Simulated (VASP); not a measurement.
# VN (Fm-3m) in VASP: further runs, part 2 of 2

VASP 6.6.1. Earlier steps stand in the parts before.

## 6. Relaxation of cell and atoms, PBEsol

This run uses another cell than the first one, of 8.45 Å³/atom, 0.966 times its volume.

File INCAR:

```
ALGO     = Normal         # electronic algorithm
EDIFF    = 1E-7           # SCF threshold, eV
EDIFFG   = -0.005         # ionic threshold
ENCUT    = 600            # plane-wave cutoff, eV
GGA      = PS             # functional
GGA_COMPAT= F            
IBRION   = 2              # ionic algorithm
ISIF     = 3              # what is computed and relaxed
ISMEAR   = 0              # smearing method
LASPH    = T              # aspherical terms in the spheres
LCHARG   = F              # write CHGCAR
LREAL    = F              # projectors in reciprocal space
LWAVE    = F              # write WAVECAR
NELM     = 120            # most SCF steps
NELMIN   = 4            
NSW      = 100            # ionic steps
PREC     = Accurate       # precision mode
SIGMA    = 0.1            # smearing width, eV
```

File KPOINTS:

```
k-points
0
Gamma
  18 18 18
```

File POSCAR:

```
VN
1.0
    0.0000000000      2.0365371304      2.0365371304
    2.0365371304      0.0000000000      2.0365371304
    2.0365371304      2.0365371304      0.0000000000
V N
1 1
Direct
    0.5000000000      0.5000000000      0.5000000000
    0.0000000000      0.0000000000      0.0000000000
```

Potentials or basis: VASP PAW PBE potentials, release 64 (V_sv, N).

Command:

```bash
> cat potpaw_PBE.64/V_sv/POTCAR potpaw_PBE.64/N/POTCAR > POTCAR
> mpirun -np 1 vasp_std > vasp.out
```

OUTCAR:

```text
EDIFF = 1E-7
   EDIFFG = -0.005
   ENCUT = 600
   GGA = PS
   IBRION = 2
   ISIF = 3
   ISMEAR = 0
   LASPH = T
   LREAL = F
   NELM = 120
   NELMIN = 4
   NSW = 100
   PREC = Accurate

 ion  position               nearest neighbor table
   1  0.500  0.500  0.500-   2 2.04   2 2.04   2 2.04   2 2.04   2 2.04   2 2.04
   2  0.000  0.000  0.000-   1 2.04   1 2.04   1 2.04   1 2.04   1 2.04   1 2.04

  LATTYP: Found a face centered cubic cell.
 ALAT       =     4.0730742608

  Lattice vectors:

 A1 = (   0.0000000000,   2.0365371304,   2.0365371304)
 A2 = (   2.0365371304,   0.0000000000,   2.0365371304)
 A3 = (   2.0365371304,   2.0365371304,   0.0000000000)

Analysis of symmetry for initial positions (statically):
=====================================================================
 Subroutine PRICEL returns:
 Original cell was already a primitive cell.

 Routine SETGRP: Setting up the symmetry group for a
 face centered cubic supercell.

 Subroutine GETGRP returns: Found 48 space group operations
 (whereof 48 operations were pure point group operations)
 out of a pool of 48 trial point group operations.

The static configuration has the point symmetry O_h .

Analysis of symmetry for dynamics (positions and initial velocities):
=====================================================================
 Subroutine PRICEL returns:
 Original cell was already a primitive cell.

[... 227 lines left out ...]

 number of electron      18.0000005 magnetization

 Free energy of the ion-electron system (eV)
  ---------------------------------------------------
  ext. energy  EPLUGINS =         0.00000000
  ---------------------------------------------------
  free energy    TOTEN  =       -20.56895747 eV

  energy without entropy =      -20.56226970  energy(sigma->0) =      -20.56561359

 E-fermi :  12.3530     XC(G=0): -14.0060

 val. band max:       12.3462526932   @ k =  -0.0556   0.0556   0.0000
 cond. band min:      12.3546765965   @ k =  -0.3333   0.1111   0.0000
 fundamental gap:      0.0084239033
 Fermi energy:        12.3530173253

 k-point     1 :       0.0000    0.0000    0.0000
  band No.  band energies     occupation
      1     -52.8214      2.00000
      2     -26.5438      2.00000
      3     -26.5438      2.00000
      4     -26.5438      2.00000
      5      -5.8398      2.00000
      6      10.0710      2.00000
      7      10.0710      2.00000
      8      10.0710      2.00000
      9      10.7243      2.00000
     10      10.7243      2.00000
     11      10.7243      2.00000
     12      11.8328      2.00000
     13      11.8328      2.00000
[... 354 lines left out ...]
  band No.  band energies     occupation
      1     -52.7784      2.00000
      2     -26.8194      2.00000
      3     -26.5883      2.00000
      4     -26.5616      2.00000
      5      -4.6530      2.00000
      6       6.1393      2.00000
      7       7.2056      2.00000
      8       7.5310      2.00000
      9      11.5772      2.00000
     10      11.9111      2.00000
     11      12.4733      0.08903
     12      14.6487      0.00000
     13      15.6769      0.00000

 [... further k-points ...]
[... 5 lines left out ...]
  --------------------------------------------------------------------------------------
  -------------------------------------------------------------------------------------
  Total       -0.0004427     -0.0004427     -0.0004427     -0.0000000      0.0000000      0.0000000
  in kB       -0.0419275     -0.0419275     -0.0419275     -0.0000000      0.0000000      0.0000000
  external PRESSURE =      -0.0419275 kB  Pullay stress =       0.0000000 kB
[... 17 lines left out ...]
  FREE ENERGIE OF THE ION-ELECTRON SYSTEM (eV)
  ---------------------------------------------------
  free  energy   TOTEN  =       -20.5689574731 eV

  energy  without entropy=      -20.5622697002  energy(sigma->0) =      -20.56561359

 reached required accuracy - stopping structural energy minimisation
```

OSZICAR:

```text
N       E                     dE             d eps       ncg     rms          rms(c)
DAV:   1     0.177527403458E+03    0.17753E+03   -0.12461E+04  5070   0.180E+03
DAV:   2    -0.171465573292E+02   -0.19467E+03   -0.18956E+03  5420   0.474E+02
DAV:   3    -0.256170563509E+02   -0.84705E+01   -0.83274E+01  5494   0.102E+02
[... 25 lines left out ...]
DAV:   3    -0.205689921495E+02    0.29632E-03   -0.97459E-04  5823   0.397E-01    0.630E-02
DAV:   4    -0.205689590622E+02    0.33087E-04   -0.17058E-04  5535   0.179E-01    0.278E-02
DAV:   5    -0.205689588442E+02    0.21804E-06   -0.12068E-05  5205   0.428E-02    0.897E-03
DAV:   6    -0.205689574943E+02    0.13499E-05   -0.47222E-06  5605   0.208E-02    0.357E-03
DAV:   7    -0.205689574731E+02    0.21206E-07   -0.16090E-07  3742   0.501E-03
   3 F= -.20568957E+02 E0= -.20565614E+02  d E =-.406488E-04
```

It took 33 s on 1 thread of Intel Xeon 6975P-C (Granite Rapids), shared host; peak memory 0.18 GiB.

What came out:

```yaml
Free_energy: -20.5690 eV
Relaxed_volume: 8.46 Å³/atom
Relaxed_cell: a = 2.882 Å, b = 2.882 Å, c = 2.882 Å, α = 60.00°, β = 60.00°, γ = 60.00°
Space_group_after_relaxing_to_0.05_Å: Fm-3m (No. 225)
Energy_gained_by_relaxing: 0.0 meV/atom
Ionic_steps: 3
Pressure_after_relaxing: 0.0 GPa
```

Final structure:
```
CELL_PARAMETERS angstrom
0.00000 2.03754 2.03754
2.03754 0.00000 2.03754
2.03754 2.03754 0.00000
ATOMIC_POSITIONS crystal
V 0.50000 0.50000 0.50000
N 0.00000 0.00000 0.00000
```

Caveat: the bands computed are all filled at some k points, so no gap is given; the PAW data sets were made with another functional, which shifts forces and pressure a little; the run has no spin polarisation.

## 7. Overview

| task | spin | cell | k mesh | gap on the mesh (eV) | pressure (GPa) | relaxed volume (Å³/atom) |
| --- | --- | --- | --- | --- | --- | --- |
| relaxation of cell and atoms | off | relaxed from a = 2.913 Å, angles 60.0°, 2 atoms | 8 × 8 × 8 | - | -0.2 | 8.46 |
| single point | collinear, ferromagnetic start | a = 2.913 Å, angles 60.0°, 2 atoms | 8 × 8 × 8 | none | -10.5 | - |
| single point | off | a = 2.880 Å, angles 60.0°, 2 atoms | 18 × 18 × 18 | none | 0.5 | - |
| relaxation of cell and atoms | off | relaxed from a = 2.880 Å, angles 60.0°, 2 atoms | 18 × 18 × 18 | - | 0.0 | 8.46 |

Alike in all rows: level PBEsol; potentials or basis VASP PAW PBE potentials, release 64 (V_sv, N); cutoff (eV) 600; smearing gaussian 0.1 eV.

Caveats: the PAW data sets were made with another functional, which shifts forces and pressure a little; the bands computed are all filled at some k points, so no gap is given (some runs).

Total energies depend on the potentials used, so only differences within one code and one set of settings carry meaning.
